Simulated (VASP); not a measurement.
# Ru (C2/m) in VASP: further runs, part 2 of 2

VASP 6.6.1. Earlier steps stand in the parts before.

## 4. Single point, PBE

INCAR reads:

```
SYSTEM = Ru
ALGO = Normal
EDIFF = 1E-6
ENCUT = 520
GGA = PE
ISIF = 2
ISMEAR = -1
ISYM = 0
LASPH = .True.
LCHARG = .True.
LELF = .True.
LREAL = .False.
LVHAR = .True.
LWAVE = .False.
NBANDS = 21
NELM = 80
PREC = Accurate
SIGMA = 0.05
```

KPOINTS reads:

```
Automatic mesh
0
Gamma
  13 13 7
  0.5 0.5 0.5
```

POSCAR reads:

```
Ru
1.0
    2.7058000000      0.0000000000      0.0000000000
   -1.3529000000      2.3432915376      0.0000000000
    0.0000000000      0.0000000000      4.2819000000
Ru
2
Direct
    0.2133333333      0.6066666667      0.1600000000
    0.7866666667      0.3933333333      0.8400000000
```

Potentials or basis: VASP PAW PBE potentials, release 64 (Ru_pv).

On the command line:

```console
> cat potpaw_PBE.64/Ru_pv/POTCAR > POTCAR
> mpirun -np 1 vasp_std > vasp.out
```

OUTCAR:

```text
SYSTEM = Ru
   EDIFF = 1E-6
   ENCUT = 520
   GGA = PE
   ISIF = 2
   ISMEAR = -1
   ISYM = 0
   LASPH = .True.
   LREAL = .False.
   NELM = 80
   PREC = Accurate

 ion  position               nearest neighbor table
   1  0.213  0.607  0.160-   2 1.70   2 2.35   2 2.35   2 3.08   2 3.19   2 3.19
   2  0.787  0.393  0.840-   1 1.70   1 2.35   1 2.35   1 3.08   1 3.19   1 3.19

IMPORTANT INFORMATION: All symmetrisations will be switched off!
NOSYMM: (Re-)initialisation of all symmetry stuff for point group C_1.

----------------------------------------------------------------------------------------

                                     Primitive cell

  volume of cell :      27.1493

  direct lattice vectors                    reciprocal lattice vectors
     2.705800000  0.000000000  0.000000000     0.369576465  0.213375072  0.000000000
    -1.352900000  2.343291538  0.000000000     0.000000000  0.426750144  0.000000000
     0.000000000  0.000000000  4.281900000     0.000000000  0.000000000  0.233541185

  length of vectors
     2.705800000  2.705800000  4.281900000     0.426750144  0.426750144  0.233541185

  position of ions in fractional coordinates (direct lattice)
     0.213333333  0.606666667  0.160000000
     0.786666667  0.393333333  0.840000000

  ion indices of the primitive-cell ions
   primitive index   ion index
                 1           1
                 2           2

----------------------------------------------------------------------------------------

 KPOINTS: Automatic mesh

Automatic generation of k-mesh.
 Grid dimensions read from file:
 generate k-points for:   13   13    7

 Generating k-lattice:

  Cartesian coordinates                     Fractional coordinates (reciprocal lattice)
     0.028428959  0.016413467  0.000000000     0.076923077  0.000000000  0.000000000
     0.000000000  0.032826934  0.000000000     0.000000000  0.076923077  0.000000000
     0.000000000  0.000000000  0.033363026     0.000000000  0.000000000  0.142857143

[... 72 lines left out ...]
   EFERMI_NEDOS =   21; number of points for ismear=-14 and -15
   IALGO  =     38    algorithm
   IMIX   =      4    mixing-type and parameters
     AMIX     =   0.40;   BMIX     =  1.00
     AMIX_MAG =   1.60;   BMIX_MAG =  1.00
  volume/ion in A,a.u.               =      13.57        91.61
  Fermi-wavevector in a.u.,A,eV,Ry     =   1.654022  3.125649 37.222674  2.735789
  Thomas-Fermi vector in A             =   2.742361
   LORBIT       =      0    0 simple, 1 ext, 2 COOP (PROOUT), +10 PAW based schemes
   GGA     = PE    functional components
   LHFCALC =     F    Hartree Fock is set to
   AEXX    =    0.0000 exact exchange contribution
   IVDW    =     0    specifies the selected vdW correction
   LEPSILON=     F    determine dielectric tensor
   LRPA    =     F    only Hartree local field effects (RPA)
 non-spin polarized calculation
  energy-cutoff  :      520.00
  volume of cell :       27.15
 maximum number of plane-waves:       752
   NGX =  9   NGY =  9   NGZ = 15

 number of electron      28.0000004 magnetization

 Free energy of the ion-electron system (eV)
  ---------------------------------------------------
  ext. energy  EPLUGINS =         0.00000000
  ---------------------------------------------------
  free energy    TOTEN  =        -7.86115815 eV

  energy without entropy =       -7.84587340  energy(sigma->0) =       -7.85351578

 E-fermi :  13.5736     XC(G=0): -13.6800

 val. band max:       13.5732135431   @ k =  -0.1538   0.1923   0.2143
 cond. band min:      13.5740672372   @ k =   0.1154   0.2308   0.2143
 fundamental gap:      0.0008536941
 Fermi energy:        13.5735517525

 k-point     1 :       0.0385    0.0385    0.0714
  band No.  band energies     occupation
      1     -36.0721      2.00000
      2     -30.8092      2.00000
      3     -30.6934      2.00000
      4     -30.0203      2.00000
      5     -29.6030      2.00000
      6     -27.5697      2.00000
[... 565 lines left out ...]
     20      23.4937      0.00000
     21      23.8825      0.00000

 [... further k-points ...]

------------------------ aborting loop because EDIFF is reached ----------------------------------------

  FORCE on cell =-STRESS in cart. coord.  units (eV):
  Direction    XX          YY          ZZ          XY          YZ          ZX
  --------------------------------------------------------------------------------------
  -------------------------------------------------------------------------------------
  Total       32.6475941     17.3691465     43.9676831     13.2315044     12.1540189     21.0513799
  in kB     1926.6517761   1025.0157151   2594.6908860    780.8385961    717.2523063   1242.3175332
  external PRESSURE =    1848.7861257 kB  Pullay stress =       0.0000000 kB

 VOLUME and BASIS-vectors are now :
 -----------------------------------------------------------------------------
  energy-cutoff  :      520.00
  volume of cell :       27.15
      direct lattice vectors                 reciprocal lattice vectors
     2.705800000  0.000000000  0.000000000     0.369576465  0.213375072  0.000000000
    -1.352900000  2.343291538  0.000000000     0.000000000  0.426750144  0.000000000
     0.000000000  0.000000000  4.281900000     0.000000000  0.000000000  0.233541185

 POSITION                                       TOTAL-FORCE (eV/Angst)
 -----------------------------------------------------------------------------------
     -0.24352      1.42160      0.68510        15.706349      9.068065     33.769594
      1.59642      0.92169      3.59680       -15.706349     -9.068065    -33.769594
 -----------------------------------------------------------------------------------
    total drift:                                0.000062      0.000035      0.000436

  FREE ENERGIE OF THE ION-ELECTRON SYSTEM (eV)
  ---------------------------------------------------
  free  energy   TOTEN  =        -7.8611581527 eV

  energy  without entropy=       -7.8458734023  energy(sigma->0) =       -7.85351578
```

Run time: 9.7 min. Hardware: 1 thread of Intel Xeon Platinum 8259CL at 2.50GHz (Skylake/Cascade Lake), shared host; peak memory 0.81 GiB.

Results:

```
Free energy            : -7.8612 eV
Pressure               : 184.9 GPa
Largest force          : 38.332 eV/Å
Band gap on the k mesh : zero (bands 14 and 15 overlap by 1.84 eV)
```

Forces on the atoms (eV/Å):
```
Ru   15.706   9.068  33.770
Ru  -15.706  -9.068 -33.770
```

Levels at points of the mesh, in eV from the Fermi level:
| k point | band 12 | band 13 | band 14 | band 15 | band 16 | band 17 |
| --- | --- | --- | --- | --- | --- | --- |
| (0.50, 0.50, 0.50) | -2.10 | -0.51 | 0.32 | 1.72 | 1.80 | 3.24 |
| (0.50, 0.00, 0.50) | -1.48 | -1.08 | -0.03 | 0.16 | 1.96 | 2.33 |
| (0.00, 0.50, 0.50) | -2.10 | -0.51 | 0.32 | 1.72 | 1.80 | 3.24 |

Caveat: atoms lie so close that the PAW spheres overlap strongly, which falsifies energies and pressures; the stress differs along the axes, from 103 to 259 GPa; forces of over 1 eV/Å act on the atoms, so gaps and moduli don't describe the material at rest.

## 5. Summary

```tsv
potentials or basis	cell	k mesh	cutoff (eV)	gap on the mesh (eV)	pressure (GPa)	largest force (eV/Å)
VASP PAW PBE potentials, release 64 (Ru_sv)	as given, atomic positions A	13 × 13 × 7	560	none	288.0	69.24
VASP PAW PBE potentials, release 64 (Ru_pv)	as given, atomic positions A	13 × 13 × 7	520	none	282.0	69.54
VASP PAW PBE potentials, release 64 (Ru_pv)	as given, atomic positions B	13 × 13 × 7, shifted	520	none	184.9	38.33
```

Alike in all rows: task single point; level PBE; no spin polarisation; smearing fermi-dirac 0.05 eV.

Caveats: atoms lie so close that the PAW spheres overlap strongly, which falsifies energies and pressures; forces of over 1 eV/Å act on the atoms, so gaps and moduli don't describe the material at rest; the stress differs along the axes, from 152 to 427 GPa (at least some runs); the stress differs along the axes, from 144 to 423 GPa (at least some runs); the stress differs along the axes, from 103 to 259 GPa (at least some runs).

Total energies depend on the potentials used, so only differences within one code and one set of settings carry meaning.
